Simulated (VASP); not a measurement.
# Al3Ge2Ru (P6/mmm) in VASP: relaxation of cell and atoms with PBE

Aim: the relaxation of cell and atoms of Al3Ge2Ru with PBE.

Program: VASP 6.6.1. These are calculated values, not measurements. Logs are shortened: lines on timing, memory, paths and dates and some standing lists are left out, and cuts for length are marked.

### 1 The cell of the first run

Symmetry: P6/mmm, No. 191, hexagonal system. The conventional cell has a = 5.041 Å, b = 5.041 Å, c = 4.753 Å, α = 90.00°, β = 90.00°, γ = 120.00°. Al (site symmetry mmm) has 4 Al at 2.52 Å and 4 Ge at 2.79 Å within 3.3 Å. Within 3.7 Å of Ge (site symmetry -6m2) lie 6 Al at 2.79 Å and 3 Ge at 2.91 Å and 3 Ru at 2.91 Å. Ru (site symmetry 6/mmm) has 6 Ge at 2.91 Å and 12 Al at 3.46 Å within 3.8 Å.

The cell was built from a structure type or drawn by symmetry, and may not be a known phase.

### 2 Relaxation of cell and atoms, PBE

Contents of INCAR:

```
SYSTEM = Al3Ge2Ru
ALGO     = Normal         ! electronic algorithm
EDIFF    = 1E-7           ! SCF threshold, eV
EDIFFG   = -0.01          ! ionic threshold
ENCUT    = 500            ! plane-wave cutoff, eV
GGA      = PE             ! functional
GGA_COMPAT= .False.      
IBRION   = 2              ! ionic algorithm
ISIF     = 3              ! what is computed and relaxed
ISMEAR   = 0              ! smearing method
LASPH    = .True.         ! aspherical terms in the spheres
LCHARG   = .False.        ! write CHGCAR
LREAL    = .False.        ! projectors in reciprocal space
LWAVE    = .False.        ! write WAVECAR
NELM     = 120            ! most SCF steps
NELMIN   = 4            
NSW      = 100            ! ionic steps
PREC     = Accurate       ! precision mode
SIGMA    = 0.1            ! smearing width, eV
```

Contents of KPOINTS:

```
k-points
0
Gamma
  12 12 8
  0 0 0
```

Contents of POSCAR:

```
Al3Ge2Ru
1.0
    5.0413296734      0.0000000000      0.0000000000
   -2.5206648367      4.3659195660      0.0000000000
    0.0000000000      0.0000000000      4.7529338032
Al Ge Ru
3 2 1
Direct
    0.5000000000      0.5000000000      0.0000000000
    0.0000000000      0.5000000000      0.0000000000
    0.5000000000      0.0000000000      0.0000000000
    0.6666666667      0.3333333333      0.5000000000
    0.3333333333      0.6666666667      0.5000000000
    0.0000000000      0.0000000000      0.5000000000
```

Potentials or basis: VASP PAW PBE potentials, release 64 (Al, Ge_d, Ru_pv).

Started as:

```sh
$ cat potpaw_PBE.64/Al/POTCAR potpaw_PBE.64/Ge_d/POTCAR potpaw_PBE.64/Ru_pv/POTCAR > POTCAR
$ mpirun -np 1 vasp_std > vasp.out
```

OUTCAR:

```text
SYSTEM = Al3Ge2Ru
   EDIFF = 1E-7
   EDIFFG = -0.01
   ENCUT = 500
   GGA = PE
   IBRION = 2
   ISIF = 3
   ISMEAR = 0
   LASPH = .True.
   LREAL = .False.
   NELM = 120
   NELMIN = 4
   NSW = 100
   PREC = Accurate

 ion  position               nearest neighbor table
   1  0.500  0.500  0.000-   3 2.52   3 2.52   2 2.52   2 2.52   4 2.79   5 2.79   4 2.79   5 2.79

   2  0.000  0.500  0.000-   3 2.52   3 2.52   1 2.52   1 2.52   4 2.79   5 2.79   4 2.79   5 2.79

   3  0.500  0.000  0.000-   1 2.52   2 2.52   1 2.52   2 2.52   4 2.79   5 2.79   4 2.79   5 2.79

   4  0.667  0.333  0.500-   3 2.79   3 2.79   2 2.79   2 2.79   1 2.79   1 2.79   5 2.91   5 2.91
                             6 2.91   6 2.91   6 2.91   5 2.91
   5  0.333  0.667  0.500-   3 2.79   3 2.79   2 2.79   2 2.79   1 2.79   1 2.79   4 2.91   6 2.91
                             4 2.91   6 2.91   6 2.91   4 2.91
   6  0.000  0.000  0.500-   4 2.91   5 2.91   5 2.91   4 2.91   4 2.91   5 2.91

  LATTYP: Found a hexagonal cell.
 ALAT       =     5.0413296734
 C/A-ratio  =     0.9427936896

  Lattice vectors:

 A1 = (   5.0413296734,   0.0000000000,   0.0000000000)
 A2 = (  -2.5206648367,   4.3659195660,   0.0000000000)
 A3 = (   0.0000000000,   0.0000000000,   4.7529338032)

Analysis of symmetry for initial positions (statically):
=====================================================================
 Subroutine PRICEL returns:
 Original cell was already a primitive cell.

 Routine SETGRP: Setting up the symmetry group for a
 hexagonal supercell.

 Subroutine GETGRP returns: Found 24 space group operations
 (whereof 24 operations were pure point group operations)
 out of a pool of 24 trial point group operations.

The static configuration has the point symmetry D_6h.

Analysis of symmetry for dynamics (positions and initial velocities):
=====================================================================
 Subroutine PRICEL returns:
 Original cell was already a primitive cell.

 Routine SETGRP: Setting up the symmetry group for a
 hexagonal supercell.

 Subroutine GETGRP returns: Found 24 space group operations
 (whereof 24 operations were pure point group operations)
[... 173 lines left out ...]
 -----------------------------------------------------------------------------
  energy-cutoff  :      500.00
  volume of cell :      104.61
      direct lattice vectors                 reciprocal lattice vectors
     5.041329673  0.000000000  0.000000000     0.198360366  0.114523411  0.000000000
    -2.520664837  4.365919566  0.000000000     0.000000000  0.229046822  0.000000000
     0.000000000  0.000000000  4.752933803     0.000000000  0.000000000  0.210396366

 POSITION                                       TOTAL-FORCE (eV/Angst)
 -----------------------------------------------------------------------------------
      1.26033      2.18296      0.00000         0.000000      0.000000      0.000000
     -1.26033      2.18296      0.00000         0.000000      0.000000      0.000000
      2.52066      0.00000      0.00000         0.000000      0.000000      0.000000
      2.52066      1.45531      2.37647        -0.000000      0.000000      0.000000
     -0.00000      2.91061      2.37647         0.000000     -0.000000     -0.000000
      0.00000      0.00000      2.37647         0.000000      0.000000      0.000000
 -----------------------------------------------------------------------------------
    total drift:                               -0.000000      0.000000      0.000000

  FREE ENERGIE OF THE ION-ELECTRON SYSTEM (eV)
  ---------------------------------------------------
  free  energy   TOTEN  =       -26.4806222803 eV

  energy  without entropy=      -26.4674189885  energy(sigma->0) =      -26.47402063

--------------------------------------- Ionic step        2  -------------------------------------------

 number of electron      51.0000000 magnetization

 Free energy of the ion-electron system (eV)
  ---------------------------------------------------
  ext. energy  EPLUGINS =         0.00000000
  ---------------------------------------------------
  free energy    TOTEN  =       -26.48088598 eV

  energy without entropy =      -26.46782660  energy(sigma->0) =      -26.47435629

 E-fermi :   7.7515     XC(G=0): -10.9276

 val. band max:        7.7447987084   @ k =   0.1667   0.0833   0.3750
 cond. band min:       7.7517908286   @ k =   0.3333   0.3333   0.2500
 fundamental gap:      0.0069921201
 Fermi energy:         7.7514599490

 k-point     1 :       0.0000    0.0000    0.0000
  band No.  band energies     occupation
      1     -34.4207      2.00000
      2     -34.4207      2.00000
      3     -34.2159      2.00000
      4     -16.9950      2.00000
      5     -16.9760      2.00000
      6     -16.9760      2.00000
[... 781 lines left out ...]
     29       9.2934      0.00000
     30       9.3639      0.00000

 [... further k-points ...]

------------------------ aborting loop because EDIFF is reached ----------------------------------------

  FORCE on cell =-STRESS in cart. coord.  units (eV):
  Direction    XX          YY          ZZ          XY          YZ          ZX
  --------------------------------------------------------------------------------------
  -------------------------------------------------------------------------------------
  Total        0.0451850      0.0451850     -0.0372083      0.0000000     -0.0000000     -0.0000000
  in kB        0.6936090      0.6936090     -0.5711639      0.0000000     -0.0000000     -0.0000000
  external PRESSURE =       0.2720180 kB  Pullay stress =       0.0000000 kB

 VOLUME and BASIS-vectors are now :
 -----------------------------------------------------------------------------
  energy-cutoff  :      500.00
  volume of cell :      104.37
      direct lattice vectors                 reciprocal lattice vectors
     5.040440156  0.000000000 -0.000000000     0.198395372  0.114543621  0.000000000
    -2.520220078  4.365149221  0.000000000     0.000000000  0.229087243  0.000000000
    -0.000000000  0.000000000  4.743754456     0.000000000  0.000000000  0.210803491

 POSITION                                       TOTAL-FORCE (eV/Angst)
 -----------------------------------------------------------------------------------
      1.26011      2.18257     -0.00000        -0.000000     -0.000000      0.000000
     -1.26011      2.18257      0.00000        -0.000000     -0.000000      0.000000
      2.52022      0.00000     -0.00000        -0.000000     -0.000000      0.000000
      2.52022      1.45505      2.37188         0.000000      0.000000     -0.000000
     -0.00000      2.91010      2.37188        -0.000000      0.000000      0.000000
     -0.00000      0.00000      2.37188        -0.000000     -0.000000      0.000000
 -----------------------------------------------------------------------------------
    total drift:                               -0.000000      0.000000      0.000000

  FREE ENERGIE OF THE ION-ELECTRON SYSTEM (eV)
  ---------------------------------------------------
  free  energy   TOTEN  =       -26.4808859777 eV

  energy  without entropy=      -26.4678266045  energy(sigma->0) =      -26.47435629

 reached required accuracy - stopping structural energy minimisation
```

OSZICAR:

```text
N       E                     dE             d eps       ncg     rms          rms(c)
DAV:   1     0.480442744503E+03    0.48044E+03   -0.24815E+04  6828   0.333E+03
[... 20 lines left out ...]
DAV:   4    -0.264809696753E+02    0.41406E-04   -0.56672E-03  7518   0.487E-01    0.719E-02
DAV:   5    -0.264808870870E+02    0.82588E-04   -0.41917E-04  7240   0.162E-01    0.246E-02
DAV:   6    -0.264808849412E+02    0.21458E-05   -0.28028E-05  7382   0.467E-02    0.103E-02
DAV:   7    -0.264808857435E+02   -0.80227E-06   -0.62256E-06  7854   0.201E-02    0.357E-03
DAV:   8    -0.264808858726E+02   -0.12912E-06   -0.76519E-07  7212   0.888E-03    0.158E-03
DAV:   9    -0.264808859941E+02   -0.12150E-06   -0.86155E-08  3498   0.248E-03    0.429E-04
DAV:  10    -0.264808859777E+02    0.16451E-07   -0.34278E-08  3252   0.137E-03
   2 F= -.26480886E+02 E0= -.26474356E+02  d E =-.263697E-03
```

Wall time 3.9 min (1 thread of Intel Xeon 6975P-C (Granite Rapids), shared host); peak memory 0.42 GiB.

Results:

```yaml
Free_energy: -26.4809 eV
Relaxed_volume: 17.40 Å³/atom
Relaxed_cell: a = 5.040 Å, b = 5.040 Å, c = 4.744 Å, α = 90.00°, β = 90.00°, γ = 120.00°
Space_group_after_relaxing_to_0.1_Å: P6/mmm (No. 191)
Energy_gained_by_relaxing: 0.0 meV/atom
Ionic_steps: 2
Pressure_after_relaxing: 0.0 GPa
Band_gap_on_the_k_mesh: zero (an odd number of electrons rules out a gap without spin polarisation)
```

Stress tensor (GPa, compression positive):
```
 0.07  0.00  0.00
 0.00  0.07  0.00
 0.00  0.00 -0.06
```

The path:
| step | energy change (eV) | largest force (eV/Å) | pressure (GPa) | volume (Å³) |
| --- | --- | --- | --- | --- |
| 1 | 0.0000 | 0.0000 | -0.15 | 104.61 |
| 2 | -0.0003 | 0.0000 | 0.03 | 104.37 |

Final structure:
```
Al Ge Ru
1.0
     5.04044    0.00000    0.00000
    -2.52022    4.36515    0.00000
     0.00000    0.00000    4.74375
Al Ge Ru
3 2 1
Direct
  0.50000 0.50000 0.00000
  0.00000 0.50000 0.00000
  0.50000 0.00000 0.00000
  0.66667 0.33333 0.50000
  0.33333 0.66667 0.50000
  0.00000 0.00000 0.50000
```
